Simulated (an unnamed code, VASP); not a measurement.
# One calculation of Ta12F, two programs

```
Ta F
1.0
     5.63410    0.00000    0.00000
    -1.87803    5.31188    0.00000
     0.00000    0.00000   21.44442
Ta F
12 1
Direct
  0.25000 0.25000 0.18653
  0.25000 0.75000 0.18653
  0.75000 0.25000 0.18653
  0.75000 0.75000 0.18653
  0.00000 0.00000 0.29016
  0.00000 0.50000 0.29016
  0.50000 0.00000 0.29016
  0.50000 0.50000 0.29016
  0.25000 0.25000 0.39378
  0.25000 0.75000 0.39378
  0.75000 0.25000 0.39378
  0.75000 0.75000 0.39378
  0.33333 0.33333 0.54907
```

Alike in both runs: task single point; functional LDA; k mesh 5 × 5 × 1; occupations gaussian, width 0.1 eV; collinear spin.

|  | VASP | unnamed code |
| --- | --- | --- |
| version | VASP 6.6.1 | unnamed code |
| potentials or method | VASP PAW LDA potentials, release 64 (Ta_pv, F) | scalar-relativistic, plane waves, PAW |
| plane-wave cutoff (eV) | 520 | 420 |
| valence electrons in the cell | 139 | 163 |

The unnamed code gave:

* gap on the k mesh at the Fermi level (eV): none
* rms of the force components (eV/Å): 0.344
* net moment per atom (μB): 0.03
* size of the moment on the site where the two differ most (μB): 0.28

**Question.** What did VASP give for the same quantities?

**Answer.** gap on the k mesh at the Fermi level (eV): none; rms of the force components (eV/Å): 0.366; net moment per atom (μB): 0.00; size of the moment on the site where the two differ most (μB): 0.00.

The unnamed code warns that its potentials were made for another functional, while VASP's fit it. LDA's correlation is that of Perdew and Zunger in VASP and of Perdew and Wang (1992) in the unnamed code. Site moments also hang on the region over which each program counts them. Atom by atom the forces differ by 0.029 eV/Å (rms over components). A gap of «none» marks a metal or a gap that the smearing closes. VASP's potentials hold 139 valence electrons a cell and the unnamed code's 163, so a difference there can come from the potentials and not from the codes.

Neither program's run includes spin-orbit coupling.

How long it took:

|  | VASP | unnamed code |
| --- | --- | --- |
| wall time | not given | 108 s |
| run on | 4 cores (one MPI rank each) | 2 threads |
| processor | virtual AMD Turin | Intel Xeon Platinum 8259CL (Skylake/Cascade Lake) |
| launch command | `mpirun -np 4 vasp_std > vasp.out` | `dft run input.yaml --threads 2 --pin off --max-ram 6144MiB --backend cpu --events-out ev --progress --plain --runs-dir out` |

Each time is that of a single run on a shared host, so it is rough. A run may also have computed things that aren't shown. The unnamed code was a development build. These times show the scale of the cost.
